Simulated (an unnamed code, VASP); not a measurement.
**Two plane-wave programs on GeN**

```
Ge N
1.0
     2.98645    0.00000    0.00000
    -1.49323    2.58634    0.00000
     0.00000    0.00000    5.51816
Ge N
2 2
Direct
  0.66667 0.33333 0.75000
  0.33333 0.66667 0.25000
  0.00000 0.00000 0.00000
  0.00000 0.00000 0.50000
```

Alike in both runs: functional PBEsol; k mesh 12 × 12 × 4; occupations gaussian, width 0.1 eV; no spin polarisation.

The unnamed code relaxed the structure, and its values are those at the end. VASP's run is a single point on that final structure, the one shown.

|  | VASP | unnamed code |
| --- | --- | --- |
| version | VASP 6.6.1 | unnamed code |
| potentials or method | VASP PAW PBE potentials, release 64 (Ge_d, N), cutoff 520 eV | scalar-relativistic, plane waves, PAW |
| valence electrons in the cell | 38 | 38 |

VASP gave:

| Quantity | Value |
| --- | --- |
| gap on the k mesh at the Fermi level (eV) | none |
| pressure (GPa) | 0.2 |

Question: Estimate the unnamed code's values.

Answer: gap on the k mesh at the Fermi level (eV): none; pressure (GPa): 0.0.

VASP's potentials were made for PBE, not for PBEsol. A gap of «none» marks a metal or a gap that the smearing closes. The unnamed code's warnings: structure snapped to symmetry.

Time and hardware:

- unnamed code: 30 s of wall time on 1 thread of an AMD EPYC 7R43 (Zen 3), started by `dft run input.yaml --threads 1 --pin off --max-ram 2560MiB --backend cpu --events-out ev --progress --plain --runs-dir out`.

Each run was timed once on a shared host, so it is rough. The unnamed code's time covers its whole relaxation, of 11 steps. The unnamed code was a development build.
